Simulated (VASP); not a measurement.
# HfO2 (Fm-3m) in VASP: further runs, part 2 of 2

VASP 6.6.1. Earlier steps stand in the parts before.

### Step 3. Relaxation of cell and atoms, r2SCAN

This run uses another cell than the first one, of 10.61 Å³/atom.

Input file POSCAR:

```
HfO2
1.0
    0.0000000000      2.5150000000      2.5150000000
    2.5150000000      0.0000000000      2.5150000000
    2.5150000000      2.5150000000      0.0000000000
Hf O
1 2
Direct
    0.0000000000      0.0000000000      0.0000000000
    0.2500000000      0.2500000000      0.2500000000
    0.7500000000      0.7500000000      0.7500000000
```

Input file INCAR.step1:

```
SYSTEM = HfO2
  PREC = Accurate
  ENCUT = 660
  ISMEAR = 0
  SIGMA = 0.02
  LREAL = .False.
  LASPH = .True.
  NELM = 120
  GGA = PE
  ALGO = Normal
  EDIFF = 1E-5
  LWAVE = .True.
  LCHARG = .False.
  GGA_COMPAT = .False.
  IBRION = 2
  ISIF = 3
  EDIFFG = -0.005
  NELMIN = 4
  NSW = 100
```

Input file INCAR.step2:

```
SYSTEM = HfO2
  PREC = Accurate
  ENCUT = 660
  EDIFF = 1E-7
  ISMEAR = 0
  SIGMA = 0.02
  LREAL = .False.
  LASPH = .True.
  NELM = 120
  ALGO = Normal
  ISIF = 3
  LWAVE = .False.
  LCHARG = .False.
  METAGGA = R2SCAN
  LMIXTAU = .True.
  IBRION = 2
  NSW = 100
  EDIFFG = -0.002
  ISTART = 1
  GGA_COMPAT = .False.
  NELMIN = 4
```

Input file KPOINTS:

```
regular mesh
0
Gamma
  8 8 8
  0 0 0
```

Potentials or basis: VASP PAW PBE potentials, release 64 (Hf_pv, O).

Started as:

```
> cat potpaw_PBE.64/Hf_pv/POTCAR potpaw_PBE.64/O/POTCAR > POTCAR
> cp INCAR.step1 INCAR
> mpirun -np 1 vasp_std > vasp.out
> cp INCAR.step2 INCAR
> mpirun -np 1 vasp_std > vasp.out
```

OUTCAR:

```text
SYSTEM = HfO2
   PREC = Accurate
   ENCUT = 660
   EDIFF = 1E-7
   ISMEAR = 0
   LREAL = .False.
   LASPH = .True.
   NELM = 120
   ISIF = 3
   METAGGA = R2SCAN
   IBRION = 2
   NSW = 100
   EDIFFG = -0.002
   ISTART = 1
   NELMIN = 4

 ion  position               nearest neighbor table
   1  0.000  0.000  0.000-   3 2.18   3 2.18   3 2.18   2 2.18   3 2.18   2 2.18   2 2.18   2 2.18

   2  0.250  0.250  0.250-   1 2.18   1 2.18   1 2.18   1 2.18
   3  0.750  0.750  0.750-   1 2.18   1 2.18   1 2.18   1 2.18

  LATTYP: Found a face centered cubic cell.
 ALAT       =     5.0300000000

  Lattice vectors:

 A1 = (   0.0000000000,   2.5150000000,   2.5150000000)
 A2 = (   2.5150000000,   0.0000000000,   2.5150000000)
 A3 = (   2.5150000000,   2.5150000000,   0.0000000000)

Analysis of symmetry for initial positions (statically):
=====================================================================
 Subroutine PRICEL returns:
 Original cell was already a primitive cell.

 Routine SETGRP: Setting up the symmetry group for a
 face centered cubic supercell.

 Subroutine GETGRP returns: Found 48 space group operations
 (whereof 48 operations were pure point group operations)
 out of a pool of 48 trial point group operations.

The static configuration has the point symmetry O_h .

Analysis of symmetry for dynamics (positions and initial velocities):
=====================================================================
 Subroutine PRICEL returns:
 Original cell was already a primitive cell.

 Routine SETGRP: Setting up the symmetry group for a
 face centered cubic supercell.

 Subroutine GETGRP returns: Found 48 space group operations
 (whereof 48 operations were pure point group operations)
 out of a pool of 48 trial point group operations.

The dynamic configuration has the point symmetry O_h .

 Subroutine INISYM returns: Found 48 space group operations
 (whereof 48 operations are pure point group operations),
 and found     1 'primitive' translations

----------------------------------------------------------------------------------------

                                     Primitive cell

  volume of cell :      31.8159

  direct lattice vectors                    reciprocal lattice vectors
     0.000000000  2.515000000  2.515000000    -0.198807157  0.198807157  0.198807157
     2.515000000  0.000000000  2.515000000     0.198807157 -0.198807157  0.198807157
     2.515000000  2.515000000  0.000000000     0.198807157  0.198807157 -0.198807157

  length of vectors
     3.556747109  3.556747109  3.556747109     0.344344097  0.344344097  0.344344097

  position of ions in fractional coordinates (direct lattice)
     0.000000000  0.000000000  0.000000000
     0.250000000  0.250000000  0.250000000
     0.750000000  0.750000000  0.750000000

  ion indices of the primitive-cell ions
   primitive index   ion index
                 1           1
                 2           2
                 3           3

----------------------------------------------------------------------------------------
[... 55 lines left out ...]
   dimension x,y,z NGX =    30 NGY =   30 NGZ =   30
   dimension x,y,z NGXF=    60 NGYF=   60 NGZF=   60
   ions per type =               1   2
   NGX,Y,Z   is equivalent  to a cutoff of  14.02, 14.02, 14.02 a.u.
   NGXF,Y,Z  is equivalent  to a cutoff of  28.04, 28.04, 28.04 a.u.
 SYSTEM =  HfO2
   PREC   = accura    normal or accurate (medium, high low for compatibility)
   ISTART =      1    job   : 0-new  1-cont  2-samecut
   ICHARG =      0    charge: 1-file 2-atom 10-const
   ISPIN  =      1    spin polarized calculation?
   LNONCOLLINEAR =      F non collinear calculations
   LSORBIT =      F    spin-orbit coupling
   LASPH  =      T    aspherical Exc in radial PAW
   ENCUT  =  660.0 eV  48.51 Ry    6.96 a.u.   7.45  7.45  7.45*2*pi/ulx,y,z
   NELM   =    120;   NELMIN=  4; NELMDL=  0     # of ELM steps
   EDIFF  = 0.1E-06   stopping-criterion for ELM
   LREAL  =      F    real-space projection
   EDIFFG = -.2E-02   stopping-criterion for IOM
   NSW    =    100    number of steps for IOM
   IBRION =      2    ionic relax: 0-MD 1-quasi-New 2-CG
   NFREE  =      1    steps in history (QN), initial steepest desc. (CG)
   ISIF   =      3    stress and relaxation
   ISYM   =      2    0-nonsym 1-usesym 2-fastsym
   POTIM  = 0.5000    time-step for ionic-motion
   TEBEG  =    0.0;   TEEND  =   0.0 temperature during run
   PSTRESS=    0.0 pullay stress
   NELECT =      22.0000    total number of electrons
   NUPDOWN=      -1.0000    fix difference up-down
   EMIN   =  10.00;   EMAX   =-10.00  energy-range for DOS
   EFERMI =   0.00;   METHOD = LEGACY
   ISMEAR =     0;   SIGMA  =   0.02  broadening in eV -4-tet -1-fermi 0-gaus
   EFERMI_NEDOS =   21; number of points for ismear=-14 and -15
   IALGO  =     38    algorithm
   IMIX   =      4    mixing-type and parameters
     AMIX     =   0.40;   BMIX     =  1.00
     AMIX_MAG =   1.60;   BMIX_MAG =  1.00
  volume/ion in A,a.u.               =      10.61        71.57
  Fermi-wavevector in a.u.,A,eV,Ry     =   1.447664  2.735688 28.514147  2.095731
  Thomas-Fermi vector in A             =   2.565593
   LORBIT       =      0    0 simple, 1 ext, 2 COOP (PROOUT), +10 PAW based schemes
   METAGGA = R2SCAN    functional components
   LHFCALC =     F    Hartree Fock is set to
   AEXX    =    0.0000 exact exchange contribution
   IVDW    =     0    specifies the selected vdW correction
   LEPSILON=     F    determine dielectric tensor
   LRPA    =     F    only Hartree local field effects (RPA)
 conjugate gradient relaxation of ions
 non-spin polarized calculation
 Gauss-broadening in eV      SIGMA  =   0.02
  energy-cutoff  :      660.00
  volume of cell :       31.82
 maximum number of plane-waves:      1243
 NGX is ok and might be reduce to    30
   NGX = 15   NGY = 15   NGZ = 15

--------------------------------------- Ionic step        1  -------------------------------------------

 number of electron      22.0000000 magnetization

 Free energy of the ion-electron system (eV)
  ---------------------------------------------------
  ext. energy  EPLUGINS =         0.00000000
  ---------------------------------------------------
  free energy    TOTEN  =       -68.56530451 eV

  energy without entropy =      -68.56530451  energy(sigma->0) =      -68.56530451

------------------------ aborting loop because EDIFF is reached ----------------------------------------

  FORCE on cell =-STRESS in cart. coord.  units (eV):
  Direction    XX          YY          ZZ          XY          YZ          ZX
  --------------------------------------------------------------------------------------
  -------------------------------------------------------------------------------------
  Total        0.0463924      0.0463924      0.0463924     -0.0000000      0.0000000     -0.0000000
  in kB        2.3362202      2.3362202      2.3362202     -0.0000000      0.0000000     -0.0000000
  external PRESSURE =       2.3362202 kB  Pullay stress =       0.0000000 kB
[... 98 lines left out ...]
--------------------------------------- Ionic step        4  -------------------------------------------

 number of electron      22.0000000 magnetization

 Free energy of the ion-electron system (eV)
  ---------------------------------------------------
  ext. energy  EPLUGINS =         0.00000000
  ---------------------------------------------------
  free energy    TOTEN  =       -68.56533378 eV

  energy without entropy =      -68.56533378  energy(sigma->0) =      -68.56533378

 E-fermi :   4.1986     XC(G=0): -12.7116

 val. band max:        4.1023855509   @ k =   0.5000   0.5000   0.0000
 cond. band min:       8.4679214521   @ k =   0.5000   0.5000   0.0000
 fundamental gap:      4.3655359012
 Fermi energy:         4.1985511140

 k-point     1 :       0.0000    0.0000    0.0000
  band No.  band energies     occupation
      1     -26.4421      2.00000
      2     -26.4421      2.00000
      3     -26.4421      2.00000
      4     -15.7688      2.00000
      5     -12.6534      2.00000
      6      -1.4832      2.00000
      7      -1.4832      2.00000
      8      -1.4831      2.00000
      9       3.4545      2.00000
     10       3.4545      2.00000
     11       3.4546      2.00000
     12       8.5700      0.00000
     13       8.5700      0.00000
     14      10.7594      0.00000
[... 401 lines left out ...]
      2     -26.6399      2.00000
      3     -26.5267      2.00000
      4     -14.1345      2.00000
      5     -13.5436      2.00000
      6      -0.9228      2.00000
      7      -0.5175      2.00000
      8       0.4459      2.00000
      9       1.7764      2.00000
     10       2.6874      2.00000
     11       2.8046      2.00000
     12       9.2602      0.00000
     13       9.7179      0.00000
     14      11.8344      0.00000
     15      12.9509      0.00000

 [... further k-points ...]
[... 5 lines left out ...]
  --------------------------------------------------------------------------------------
  -------------------------------------------------------------------------------------
  Total        0.0025483      0.0025483      0.0025483     -0.0000000     -0.0000000      0.0000000
  in kB        0.1282203      0.1282203      0.1282203     -0.0000000     -0.0000000      0.0000000
  external PRESSURE =       0.1282203 kB  Pullay stress =       0.0000000 kB
[... 18 lines left out ...]
  FREE ENERGIE OF THE ION-ELECTRON SYSTEM (eV)
  ---------------------------------------------------
  free  energy   TOTEN  =       -68.5653337842 eV

  energy  without entropy=      -68.5653337842  energy(sigma->0) =      -68.56533378

 reached required accuracy - stopping structural energy minimisation
```

It took 2.8 min on 1 thread of Intel Xeon 8481C, shared host; peak memory 0.19 GiB.

Results:

| Property | Result |
| --- | --- |
| Free energy | -68.5653 eV |
| Relaxed volume | 10.61 Å³/atom |
| Relaxed cell | a = 3.558 Å, b = 3.558 Å, c = 3.558 Å, α = 60.00°, β = 60.00°, γ = 60.00° |
| Space group after relaxing (to 0.1 Å) | Fm-3m (No. 225) |
| Energy gained by relaxing | 0.0 meV/atom |
| Ionic steps | 4 |
| Pressure after relaxing | 0.0 GPa |
| Band gap on the k mesh | 4.37 eV |

Final structure:
```
Hf O
1.0
     0.00000    2.51571    2.51571
     2.51571    0.00000    2.51571
     2.51571    2.51571    0.00000
Hf O
1 2
Direct
  0.00000 0.00000 0.00000
  0.25000 0.25000 0.25000
  0.75000 0.75000 0.75000
```

Caveat: the PAW data sets were made with another functional, which shifts forces and pressure a little; spin-orbit coupling is left out, which moves the levels of the heavy elements.
